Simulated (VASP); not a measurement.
# MgIn2N2 (R-3m) in VASP: settings compared

The runs below take MgIn2N2 through single point, with HSE06, PBE-based screened hybrid with 10 % exact exchange.

Program: VASP 6.6.1. These are calculated values, not measurements. Logs are shortened: lines on timing, memory, paths and dates and some standing lists are left out, and cuts for length are marked.

### Step 1. The cell of the first run

Symmetry: R-3m, No. 166, trigonal system. Conventional cell: a = 3.305 Å, b = 3.305 Å, c = 23.080 Å, α = 90.00°, β = 90.00°, γ = 120.00°. Mg (site symmetry -3m) has 6 N at 2.31 Å and 6 In at 3.10 Å within 3.1 Å. In (site symmetry 3m) has 3 N at 2.22 Å and 1 In at 2.81 Å within 2.9 Å. Within 2.9 Å of N (site symmetry 3m) lie 3 In at 2.22 Å and 3 Mg at 2.31 Å.

### Step 2. Single point, HSE06

Input file POSCAR:

```
MgIn2N2
1.0
    1.6526086360      0.9541340409      7.6934971924
   -1.6526086360      0.9541340409      7.6934971924
    0.0000000000     -1.9082680818      7.6934971924
Mg In N
1 2 2
Direct
    0.0000000000      0.0000000000      0.0000000000
    0.4391451762      0.4391451762      0.4391451762
    0.5608548238      0.5608548238      0.5608548238
    0.2768625334      0.2768625334      0.2768625334
    0.7231374666      0.7231374666      0.7231374666
```

Input file INCAR.step1:

```
ALGO = Normal
EDIFF = 1E-5
ENCUT = 520
GGA = PE
ISIF = 2
ISMEAR = 0
KPAR = 2
LASPH = T
LCHARG = F
LREAL = F
LWAVE = T
NBANDS = 27
NELM = 100
PREC = Accurate
SIGMA = 0.01
```

Input file INCAR.step2:

```
ALGO = Normal
EDIFF = 1E-6
ENCUT = 520
GGA = PE
HFSCREEN = 0.2079
ISIF = 2
ISMEAR = 0
ISTART = 1
KPAR = 2
LASPH = T
LCHARG = F
LHFCALC = T
LREAL = F
LWAVE = F
NBANDS = 27
NELM = 100
PREC = Accurate
PRECFOCK = Fast
SIGMA = 0.01
```

Input file KPOINTS:

```
k-points
0
Gamma
  4 4 4
```

Potentials or basis: VASP PAW PBE potentials, release 64 (Mg, In_d, N).

Launch:

```console
$ cat potpaw_PBE.64/Mg/POTCAR potpaw_PBE.64/In_d/POTCAR potpaw_PBE.64/N/POTCAR > POTCAR
$ cp INCAR.step1 INCAR
$ mpirun -np 2 vasp_std > vasp.out
$ cp INCAR.step2 INCAR
$ mpirun -np 2 vasp_std > vasp.out
```

OUTCAR:

```text
EDIFF = 1E-6
   ENCUT = 520
   GGA = PE
   HFSCREEN = 0.2079
   ISIF = 2
   ISMEAR = 0
   ISTART = 1
   LASPH = T
   LHFCALC = T
   LREAL = F
   NELM = 100
   PREC = Accurate
   PRECFOCK = Fast

 ion  position               nearest neighbor table
   1  0.000  0.000  0.000-   5 2.31   5 2.31   4 2.31   4 2.31   5 2.31   4 2.31   2 3.10   3 3.10
                             2 3.10   3 3.10   2 3.10   3 3.10
   2  0.439  0.439  0.439-   5 2.22   5 2.22   5 2.22   3 2.81   1 3.10   1 3.10   1 3.10
   3  0.561  0.561  0.561-   4 2.22   4 2.22   4 2.22   2 2.81   1 3.10   1 3.10   1 3.10
   4  0.277  0.277  0.277-   3 2.22   3 2.22   3 2.22   1 2.31   1 2.31   1 2.31
   5  0.723  0.723  0.723-   2 2.22   2 2.22   2 2.22   1 2.31   1 2.31   1 2.31

  LATTYP: Found a trigonal (rhomboedric) cell.
 ALAT       =     7.9266251407
 COS(alpha) =     0.9130652538

  Lattice vectors:

 A1 = (   1.6526086360,   0.9541340409,   7.6934971924)
 A2 = (  -1.6526086360,   0.9541340409,   7.6934971924)
 A3 = (   0.0000000000,  -1.9082680818,   7.6934971924)

Analysis of symmetry for initial positions (statically):
=====================================================================
 Subroutine PRICEL returns:
 Original cell was already a primitive cell.

 Routine SETGRP: Setting up the symmetry group for a
 trigonal (rhombohedral) supercell.

 Subroutine GETGRP returns: Found 12 space group operations
 (whereof 12 operations were pure point group operations)
 out of a pool of 12 trial point group operations.

The static configuration has the point symmetry D_3d.

Analysis of symmetry for dynamics (positions and initial velocities):
=====================================================================
 Subroutine PRICEL returns:
 Original cell was already a primitive cell.

 Routine SETGRP: Setting up the symmetry group for a
 trigonal (rhombohedral) supercell.

 Subroutine GETGRP returns: Found 12 space group operations
 (whereof 12 operations were pure point group operations)
 out of a pool of 12 trial point group operations.

The dynamic configuration has the point symmetry D_3d.

 Subroutine INISYM returns: Found 12 space group operations
 (whereof 12 operations are pure point group operations),
 and found     1 'primitive' translations

----------------------------------------------------------------------------------------

                                     Primitive cell

  volume of cell :      72.7871

  direct lattice vectors                    reciprocal lattice vectors
     1.652608636  0.954134041  7.693497192     0.302551971  0.174678462  0.043326634
    -1.652608636  0.954134041  7.693497192    -0.302551971  0.174678462  0.043326634
     0.000000000 -1.908268082  7.693497192     0.000000000 -0.349356924  0.043326634

  length of vectors
     7.926625141  7.926625141  7.926625141     0.352033318  0.352033318  0.352033318

  position of ions in fractional coordinates (direct lattice)
     0.000000000  0.000000000  0.000000000
     0.439145176  0.439145176  0.439145176
     0.560854824  0.560854824  0.560854824
     0.276862533  0.276862533  0.276862533
     0.723137467  0.723137467  0.723137467

  ion indices of the primitive-cell ions
   primitive index   ion index
                 1           1
                 2           2
                 3           3
                 4           4
                 5           5

----------------------------------------------------------------------------------------

 KPOINTS: k-points

Automatic generation of k-mesh.
 Grid dimensions read from file:
 generate k-points for:    4    4    4

 Generating k-lattice:

  Cartesian coordinates                     Fractional coordinates (reciprocal lattice)
     0.075637993  0.043669615  0.010831658     0.250000000  0.000000000  0.000000000
    -0.075637993  0.043669615  0.010831658     0.000000000  0.250000000  0.000000000
     0.000000000 -0.087339231  0.010831658     0.000000000  0.000000000  0.250000000

  Length of vectors
     0.088008330  0.088008330  0.088008330

  Shift w.r.t. Gamma in fractional coordinates (k-lattice)
     0.000000000  0.000000000  0.000000000

 Subroutine IBZKPT returns following result:
 ===========================================

 Found     13 irreducible k-points:

 Following reciprocal coordinates:
            Coordinates               Weight
  0.000000  0.000000  0.000000      1.000000
  0.250000  0.000000  0.000000      6.000000
  0.500000  0.000000  0.000000      3.000000
  0.250000  0.250000  0.000000      6.000000
  0.500000  0.250000  0.000000     12.000000
 -0.250000  0.250000  0.000000      6.000000
  0.500000  0.500000  0.000000      3.000000
  0.250000  0.250000  0.250000      2.000000
  0.500000  0.250000  0.250000      6.000000
 -0.250000  0.250000  0.250000      6.000000
  0.500000  0.500000  0.250000      6.000000
 -0.250000  0.500000  0.250000      6.000000
  0.500000  0.500000  0.500000      1.000000
   k-points           NKPTS =     13   k-points in BZ     NKDIM =     64   number of bands    NBANDS=     27
   number of dos      NEDOS =    301   number of ions     NIONS =      5
   total plane-waves  NPLWV = 216000
   dimension x,y,z NGX =    60 NGY =   60 NGZ =   60
   dimension x,y,z NGXF=   120 NGYF=  120 NGZF=  120
   ions per type =               1   2   2
   NGX,Y,Z   is equivalent  to a cutoff of  12.58, 12.58, 12.58 a.u.
   NGXF,Y,Z  is equivalent  to a cutoff of  25.17, 25.17, 25.17 a.u.
 SYSTEM =  unknown system
   PREC   = accura    normal or accurate (medium, high low for compatibility)
   ISTART =      1    job   : 0-new  1-cont  2-samecut
   ICHARG =      0    charge: 1-file 2-atom 10-const
   ISPIN  =      1    spin polarized calculation?
   LNONCOLLINEAR =      F non collinear calculations
   LSORBIT =      F    spin-orbit coupling
   LASPH  =      T    aspherical Exc in radial PAW
   ENCUT  =  520.0 eV  38.22 Ry    6.18 a.u.  14.74 14.74 14.74*2*pi/ulx,y,z
   NELM   =    100;   NELMIN=  2; NELMDL=  0     # of ELM steps
   EDIFF  = 0.1E-05   stopping-criterion for ELM
   LREAL  =      F    real-space projection
   EDIFFG = 0.1E-04   stopping-criterion for IOM
   NSW    =      0    number of steps for IOM
   IBRION =     -1    ionic relax: 0-MD 1-quasi-New 2-CG
   NFREE  =      0    steps in history (QN), initial steepest desc. (CG)
   ISIF   =      2    stress and relaxation
   ISYM   =      3    0-nonsym 1-usesym 2-fastsym
   POTIM  = 0.5000    time-step for ionic-motion
   TEBEG  =    0.0;   TEEND  =   0.0 temperature during run
   PSTRESS=    0.0 pullay stress
   NELECT =      38.0000    total number of electrons
   NUPDOWN=      -1.0000    fix difference up-down
   EMIN   =  10.00;   EMAX   =-10.00  energy-range for DOS
   EFERMI =   0.00;   METHOD = LEGACY
   ISMEAR =     0;   SIGMA  =   0.01  broadening in eV -4-tet -1-fermi 0-gaus
   EFERMI_NEDOS =   21; number of points for ismear=-14 and -15
   IALGO  =     38    algorithm
   IMIX   =      1    mixing-type and parameters
     AMIX     =   0.40;   BMIX     =  1.00
     AMIX_MAG =   1.60;   BMIX_MAG =  1.00
  volume/ion in A,a.u.               =      14.56        98.24
  Fermi-wavevector in a.u.,A,eV,Ry     =   1.318210  2.491055 23.642533  1.737677
  Thomas-Fermi vector in A             =   2.448196
   LORBIT       =      0    0 simple, 1 ext, 2 COOP (PROOUT), +10 PAW based schemes
   GGA     = PE    functional components
   LHFCALC =     T    Hartree Fock is set to
   PRECFOCK=fast      Normal, Fast or Accurate (Low or Medium for compatibility)
   ENCUT4O =  -1.0   cutoff for four orbital integrals eV
   NKREDX  =     1    reduce k-point grid by
   NKREDY  =     1    reduce k-point grid by
   NKREDZ  =     1    reduce k-point grid by
   AEXX    =    0.2500 exact exchange contribution
   HFSCREEN=    0.2079 screening length (either q_TF or 0.3 A-1)
   HFSCREENC=   0.2079 screening length for correlation (either q_TF or 0.3 A-1)
   ENCUTFOCK=  -1.0 apply spherical cutoff to Coloumb kernel
   IVDW    =     0    specifies the selected vdW correction
   LEPSILON=     F    determine dielectric tensor
   LRPA    =     F    only Hartree local field effects (RPA)
 non-spin polarized calculation
 Gauss-broadening in eV      SIGMA  =   0.01
  energy-cutoff  :      520.00
  volume of cell :       72.79
 maximum number of plane-waves:      1980
 NGX is ok and might be reduce to    60

 number of electron      37.9999994 magnetization

 Free energy of the ion-electron system (eV)
  ---------------------------------------------------
  ext. energy  EPLUGINS =         0.00000000
  ---------------------------------------------------
  free energy    TOTEN  =       -28.83960810 eV

  energy without entropy =      -28.83960810  energy(sigma->0) =      -28.83960810

 E-fermi :   6.3867     XC(G=0):  -9.0024

 val. band max:        6.3137302868   @ k =   0.5000   0.5000   0.5000
 cond. band min:       7.4196362647   @ k =   0.5000   0.5000   0.5000
 fundamental gap:      1.1059059779
 Fermi energy:         6.3866808998

 k-point     1 :       0.0000    0.0000    0.0000
  band No.  band energies     occupation
      1     -10.0355      2.00000
      2      -9.5733      2.00000
      3      -9.2885      2.00000
      4      -9.1248      2.00000
      5      -9.1248      2.00000
      6      -9.1047      2.00000
[... 19 lines left out ...]
     26      18.3712      0.00000
     27      18.3712      0.00000

 k-point     2 :       0.2500    0.0000    0.0000
  band No.  band energies     occupation
      1     -10.1472      2.00000
      2      -9.9475      2.00000
      3      -9.2553      2.00000
      4      -9.0715      2.00000
      5      -9.0216      2.00000
      6      -8.9753      2.00000
[... 19 lines left out ...]
     26      16.5560      0.00000
     27      16.7161      0.00000

 k-point     3 :       0.5000    0.0000    0.0000
  band No.  band energies     occupation
      1     -10.2379      2.00000
      2     -10.2325      2.00000
      3      -9.1993      2.00000
      4      -9.1699      2.00000
      5      -9.0418      2.00000
      6      -8.9983      2.00000
[... 264 lines left out ...]
      1     -10.1936      2.00000
      2     -10.1674      2.00000
      3      -9.1665      2.00000
      4      -9.0885      2.00000
      5      -9.0855      2.00000
      6      -8.9726      2.00000
[... 19 lines left out ...]
     26      16.1206      0.00000
     27      16.3404      0.00000

 k-point    13 :       0.5000    0.5000    0.5000
  band No.  band energies     occupation
      1      -9.9986      2.00000
      2      -9.6811      2.00000
      3      -9.1241      2.00000
      4      -9.1241      2.00000
      5      -9.1059      2.00000
      6      -9.1059      2.00000
[... 19 lines left out ...]
     26      17.8776      0.00000
     27      17.8776      0.00000

------------------------ aborting loop because EDIFF is reached ----------------------------------------

  FORCE on cell =-STRESS in cart. coord.  units (eV):
  Direction    XX          YY          ZZ          XY          YZ          ZX
  --------------------------------------------------------------------------------------
  -------------------------------------------------------------------------------------
  Total       -0.4966036     -0.4966036     -0.4903471      0.0000000      0.0000000      0.0000000
  in kB      -10.9311542    -10.9311542    -10.7934369      0.0000000      0.0000000      0.0000000
  external PRESSURE =     -10.8852484 kB  Pullay stress =       0.0000000 kB

 VOLUME and BASIS-vectors are now :
 -----------------------------------------------------------------------------
  energy-cutoff  :      520.00
  volume of cell :       72.79
      direct lattice vectors                 reciprocal lattice vectors
     1.652608636  0.954134041  7.693497192     0.302551971  0.174678462  0.043326634
    -1.652608636  0.954134041  7.693497192    -0.302551971  0.174678462  0.043326634
     0.000000000 -1.908268082  7.693497192     0.000000000 -0.349356924  0.043326634

 POSITION                                       TOTAL-FORCE (eV/Angst)
 -----------------------------------------------------------------------------------
      0.00000      0.00000      0.00000         0.000000      0.000000      0.000000
      0.00000      0.00000     10.13569        -0.000000      0.000000     -0.184385
      0.00000      0.00000     12.94481        -0.000000      0.000000      0.184385
      0.00000      0.00000      6.39012        -0.000000      0.000000     -0.137593
      0.00000      0.00000     16.69037        -0.000000      0.000000      0.137593
 -----------------------------------------------------------------------------------
    total drift:                               -0.000026     -0.000151      0.000053

  FREE ENERGIE OF THE ION-ELECTRON SYSTEM (eV)
  ---------------------------------------------------
  free  energy   TOTEN  =       -28.8396080991 eV

  energy  without entropy=      -28.8396080991  energy(sigma->0) =      -28.83960810
```

It took 88 min on 2 MPI ranks of Intel Xeon Platinum 8259CL at 2.50GHz (Skylake/Cascade Lake), shared host; peak memory 0.66 GiB.

Results:

| Property | Result |
| --- | --- |
| Free energy | -28.8396 eV |
| Pressure | -1.1 GPa |
| Largest force | 0.184 eV/Å |
| Band gap on the k mesh | 1.11 eV |

Forces in eV/Å, atoms in the order of the input:
```
Mg   0.000  0.000  0.000
In   0.000  0.000 -0.184
In   0.000  0.000  0.184
N    0.000  0.000 -0.138
N    0.000  0.000  0.138
```

Caveat: the k points lie up to 0.55 Å⁻¹ apart; the PAW data sets were made with another functional, which shifts forces and pressure a little; spin-orbit coupling is left out, which moves the levels of the heavy elements. A k mesh can miss the band edges.

### Step 3. Single point, PBE-based screened hybrid with 10 % exact exchange

POSCAR is that of step 2.

Input file INCAR.step1:

```
ALGO = Normal
EDIFF = 1E-5
ENCUT = 520
GGA = PE
ISIF = 2
ISMEAR = 0
KPAR = 2
LASPH = True
LCHARG = False
LREAL = False
LWAVE = True
NBANDS = 27
NELM = 80
PREC = Accurate
SIGMA = 0.01
```

Input file INCAR.step2:

```
AEXX = 0.1
ALGO = Normal
EDIFF = 1E-6
ENCUT = 520
GGA = PE
HFSCREEN = 0.5
ISIF = 2
ISMEAR = 0
ISTART = 1
KPAR = 2
LASPH = True
LCHARG = False
LHFCALC = True
LREAL = False
LWAVE = False
NBANDS = 27
NELM = 80
PREC = Accurate
PRECFOCK = Fast
SIGMA = 0.01
```

KPOINTS is that of step 2.

Potentials or basis: VASP PAW PBE potentials, release 64 (Mg, In_d, N).

Launch:

```console
$ cat potpaw_PBE.64/Mg/POTCAR potpaw_PBE.64/In_d/POTCAR potpaw_PBE.64/N/POTCAR > POTCAR
$ cp INCAR.step1 INCAR
$ mpirun -np 2 vasp_std > vasp.out
$ cp INCAR.step2 INCAR
$ mpirun -np 2 vasp_std > vasp.out
```

Run time: 82 min. Hardware: 2 MPI ranks of Intel Xeon Platinum 8259CL at 2.50GHz (Skylake/Cascade Lake), shared host; peak memory 0.66 GiB.

It converged, with:

* Free energy: -25.1466 eV
* Pressure: 2.1 GPa
* Largest force: 0.152 eV/Å
* Band gap on the k mesh: 0.44 eV

Forces on the atoms (eV/Å):
```
Mg   0.000  0.000  0.000
In   0.000  0.000  0.090
In   0.000  0.000 -0.090
N    0.000  0.000  0.152
N    0.000  0.000 -0.152
```

Levels at points of the mesh, in eV from the valence-band top:
```
           k point  band 15  band 16  band 17  band 18  band 19  band 20  band 21  band 22  band 23  band 24
(0.00, 0.00, 0.00)    -2.26    -0.64    -0.64    -0.34    -0.34     2.27     3.34     5.94     9.33     9.33
(0.50, 0.00, 0.00)    -3.28    -2.72    -1.73    -1.42    -0.68     2.37     3.19     3.82     6.76     8.00
(0.50, 0.50, 0.00)    -2.84    -2.33    -1.83    -1.55    -1.30     1.37     4.18     4.72     6.73     7.45
(0.50, 0.50, 0.50)    -0.66    -0.66    -0.32    -0.32     0.00     0.44     3.71     6.50     9.63     9.63
```

Caveat: the k points lie up to 0.55 Å⁻¹ apart; the PAW data sets were made with another functional, which shifts forces and pressure a little; spin-orbit coupling is left out, which moves the levels of the heavy elements. A k mesh can miss the band edges.
